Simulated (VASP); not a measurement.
# Ti (I4/mmm) in VASP: a series of runs, part 2 of 2

VASP 6.6.1. Earlier steps stand in the parts before.

### Step 5. Single point, r2SCAN (strain -0.025 along x and y, +0.050 along z)

File POSCAR:

```
Ti
1.0
   -1.5999750000      1.5999750000      1.7230500000
    1.5999750000     -1.5999750000      1.7230500000
    1.5999750000      1.5999750000     -1.7230500000
Ti
1
Direct
    0.0000000000      0.0000000000      0.0000000000
```

File INCAR.step1:

```
SYSTEM = Ti
ALGO = Normal
EDIFF = 1E-4
ENCUT = 520
GGA = PE
ISMEAR = 0
LASPH = .True.
LCHARG = .False.
LREAL = .False.
LWAVE = .True.
NBANDS = 12
NELM = 100
PREC = Accurate
SIGMA = 0.15
```

File INCAR.step2:

```
SYSTEM = Ti
ALGO = Normal
EDIFF = 1E-7
ENCUT = 520
ISIF = 2
ISMEAR = 0
ISTART = 1
LASPH = .True.
LCHARG = .False.
LMIXTAU = .True.
LREAL = .False.
LWAVE = .False.
METAGGA = R2SCAN
NBANDS = 12
NELM = 100
PREC = Accurate
SIGMA = 0.15
```

File KPOINTS:

```
k-points
0
Gamma
  20 20 20
  0 0 0
```

Potentials or basis: VASP PAW PBE potentials, release 64 (Ti_sv).

Started as:

```
$ cat potpaw_PBE.64/Ti_sv/POTCAR > POTCAR
$ cp INCAR.step1 INCAR
$ mpirun -np 1 vasp_std > vasp.out
$ cp INCAR.step2 INCAR
$ mpirun -np 1 vasp_std > vasp.out
```

OUTCAR:

```text
SYSTEM = Ti
   EDIFF = 1E-7
   ENCUT = 520
   ISIF = 2
   ISMEAR = 0
   ISTART = 1
   LASPH = .True.
   LREAL = .False.
   METAGGA = R2SCAN
   NELM = 100
   PREC = Accurate

 ion  position               nearest neighbor table
   1  0.000  0.000  0.000-

  LATTYP: Found a body centered tetragonal cell.
 ALAT       =     3.1999500000
 C/A-ratio  =     1.0769230769

  Lattice vectors:

 A1 = (  -1.5999750000,   1.5999750000,   1.7230500000)
 A2 = (   1.5999750000,  -1.5999750000,   1.7230500000)
 A3 = (   1.5999750000,   1.5999750000,  -1.7230500000)

Analysis of symmetry for initial positions (statically):
=====================================================================
 Subroutine PRICEL returns:
 Original cell was already a primitive cell.

 Routine SETGRP: Setting up the symmetry group for a
 body centered tetragonal supercell.

 Subroutine GETGRP returns: Found 16 space group operations
 (whereof 16 operations were pure point group operations)
 out of a pool of 16 trial point group operations.

The static configuration has the point symmetry D_4h.

Analysis of symmetry for dynamics (positions and initial velocities):
=====================================================================
 Subroutine PRICEL returns:
 Original cell was already a primitive cell.

 Routine SETGRP: Setting up the symmetry group for a
 body centered tetragonal supercell.

 Subroutine GETGRP returns: Found 16 space group operations
 (whereof 16 operations were pure point group operations)
 out of a pool of 16 trial point group operations.

The dynamic configuration has the point symmetry D_4h.

 Subroutine INISYM returns: Found 16 space group operations
 (whereof 16 operations are pure point group operations),
 and found     1 'primitive' translations

----------------------------------------------------------------------------------------

[... 115 lines left out ...]
   METAGGA = R2SCAN    functional components
   LHFCALC =     F    Hartree Fock is set to
   AEXX    =    0.0000 exact exchange contribution
   IVDW    =     0    specifies the selected vdW correction
   LEPSILON=     F    determine dielectric tensor
   LRPA    =     F    only Hartree local field effects (RPA)
 non-spin polarized calculation
 Gauss-broadening in eV      SIGMA  =   0.15
  energy-cutoff  :      520.00
  volume of cell :       17.64
 maximum number of plane-waves:       490
 NGX is ok and might be reduce to    24

 number of electron      12.0000003 magnetization

 Free energy of the ion-electron system (eV)
  ---------------------------------------------------
  ext. energy  EPLUGINS =         0.00000000
  ---------------------------------------------------
  free energy    TOTEN  =       -12.83086373 eV

  energy without entropy =      -12.80471119  energy(sigma->0) =      -12.81778746

 E-fermi :   7.9728     XC(G=0): -12.3207

 val. band max:        7.9714878818   @ k =  -0.2500   0.3000   0.2000
 cond. band min:       7.9750106396   @ k =  -0.2500   0.3000   0.0500
 fundamental gap:      0.0035227578
 Fermi energy:         7.9727627438

 k-point     1 :       0.0000    0.0000    0.0000
  band No.  band energies     occupation
      1     -51.0019      2.00000
      2     -25.8237      2.00000
      3     -25.8237      2.00000
      4     -25.8181      2.00000
      5       1.6488      2.00000
      6       8.9212      0.00000
      7       8.9212      0.00000
      8       9.4678      0.00000
      9      10.4652      0.00000
     10      11.0878      0.00000
     11      25.0909      0.00000
     12      26.4266      0.00000
[... 331 lines left out ...]
 k-point    24 :      -0.3500    0.0500    0.0000
  band No.  band energies     occupation
      1     -50.9087      2.00000
      2     -26.3118      2.00000
      3     -25.9633      2.00000
      4     -25.8294      2.00000
      5       4.5725      2.00000
      6       8.1039      0.21639
      7       8.1896      0.04088
      8      10.3730      0.00000
      9      11.1183      0.00000
     10      11.3207      0.00000
     11      19.6507      0.00000
     12      23.1871      0.00000

 [... further k-points ...]

------------------------ aborting loop because EDIFF is reached ----------------------------------------

  FORCE on cell =-STRESS in cart. coord.  units (eV):
  Direction    XX          YY          ZZ          XY          YZ          ZX
  --------------------------------------------------------------------------------------
  -------------------------------------------------------------------------------------
  Total       -0.3208279     -0.3208279     -0.0420855      0.0000000     -0.0000000      0.0000000
  in kB      -29.1338909    -29.1338909     -3.8217179      0.0000000     -0.0000000      0.0000000
  external PRESSURE =     -20.6964999 kB  Pullay stress =       0.0000000 kB

 VOLUME and BASIS-vectors are now :
 -----------------------------------------------------------------------------
  energy-cutoff  :      520.00
  volume of cell :       17.64
      direct lattice vectors                 reciprocal lattice vectors
    -1.599975000  1.599975000  1.723050000     0.000000000  0.312504883  0.290183106
     1.599975000 -1.599975000  1.723050000     0.312504883  0.000000000  0.290183106
     1.599975000  1.599975000 -1.723050000     0.312504883  0.312504883  0.000000000

 POSITION                                       TOTAL-FORCE (eV/Angst)
 -----------------------------------------------------------------------------------
      0.00000      0.00000      0.00000         0.000000     -0.000000     -0.000000
 -----------------------------------------------------------------------------------
    total drift:                               -0.000000      0.000000      0.000000

  FREE ENERGIE OF THE ION-ELECTRON SYSTEM (eV)
  ---------------------------------------------------
  free  energy   TOTEN  =       -12.8308637253 eV

  energy  without entropy=      -12.8047111897  energy(sigma->0) =      -12.81778746
```

OSZICAR.step1:

```text
N       E                     dE             d eps       ncg     rms          rms(c)
DAV:   1     0.871245678184E+02    0.87125E+02   -0.65482E+03 15428   0.120E+03
DAV:   2    -0.447664145799E+01   -0.91601E+02   -0.89242E+02 15752   0.297E+02
DAV:   3    -0.871697994467E+01   -0.42403E+01   -0.41943E+01 21376   0.654E+01
DAV:   4    -0.881008488202E+01   -0.93105E-01   -0.93011E-01 17104   0.853E+00
DAV:   5    -0.881234067210E+01   -0.22558E-02   -0.22557E-02 18400   0.120E+00    0.817E+00
DAV:   6    -0.773328150070E+01    0.10791E+01   -0.26402E+00 16728   0.225E+01    0.204E+00
DAV:   7    -0.772964427082E+01    0.36372E-02   -0.71447E-02 18312   0.281E+00    0.124E+00
DAV:   8    -0.773838878140E+01   -0.87445E-02   -0.34140E-02 16084   0.217E+00    0.107E-01
DAV:   9    -0.773885155256E+01   -0.46277E-03   -0.26264E-03 18728   0.501E-01    0.765E-02
DAV:  10    -0.773889120808E+01   -0.39656E-04   -0.22643E-04 16072   0.171E-01
   1 F= -.77388912E+01 E0= -.77251449E+01  d E =-.274925E-01
```

Wall time 5.6 min (1 thread of AMD EPYC 9R45 (Zen 5), shared host); peak memory 0.22 GiB.

What came out:

```yaml
Free_energy: -12.8309 eV
Pressure: -2.1 GPa
Band_gap_on_the_k_mesh: zero (bands 6 and 7 overlap by 1.70 eV)
```

Levels at points of the mesh, in eV from the Fermi level:
```
           k point  band 2  band 3  band 4  band 5  band 6  band 7  band 8  band 9  band 10  band 11
(0.00, 0.00, 0.00)  -33.80  -33.80  -33.79   -6.32    0.95    0.95    1.50    2.49     3.12    17.12
(0.50, 0.00, 0.00)  -34.46  -33.98  -33.79   -2.57   -0.09    0.74    2.49    3.26     4.32     8.80
(0.50, 0.50, 0.00)  -34.45  -34.02  -33.83   -2.54   -0.76    1.26    3.25    3.36     4.40     9.36
(0.50, 0.50, 0.50)  -34.30  -34.21  -34.21   -2.32   -2.13    3.97    4.05    4.05     7.17     9.36
```

Caveat: the cell differs from its parent crystal (strain -0.025 along x and y, +0.050 along z); the PAW data sets were made with another functional, which shifts forces and pressure a little.

### Step 6. The runs side by side

```tsv
cell	gap on the mesh (eV)	pressure (GPa)
a = 2.844 Å, angles 107.5, 107.5, 113.5°, 1 atom	none	-2.1
a = 2.893 Å, angles 106.9, 106.9, 114.8°, 1 atom	none	-6.8
a = 2.798 Å, angles 112.3, 112.3, 104.0°, 1 atom	none	3.9
a = 2.844 Å, angles 111.5, 111.5, 105.4°, 1 atom	none	-2.1
```

Alike in all rows: task single point; level r2SCAN; potentials or basis VASP PAW PBE potentials, release 64 (Ti_sv); no spin polarisation; k mesh 20 × 20 × 20; cutoff (eV) 520; smearing gaussian 0.15 eV.

Caveats: the PAW data sets were made with another functional, which shifts forces and pressure a little; the cell stands under tension (at least some runs); the cell stands under pressure (at least some runs).

Total energies depend on the potentials used, so only differences within one code and one set of settings carry meaning.
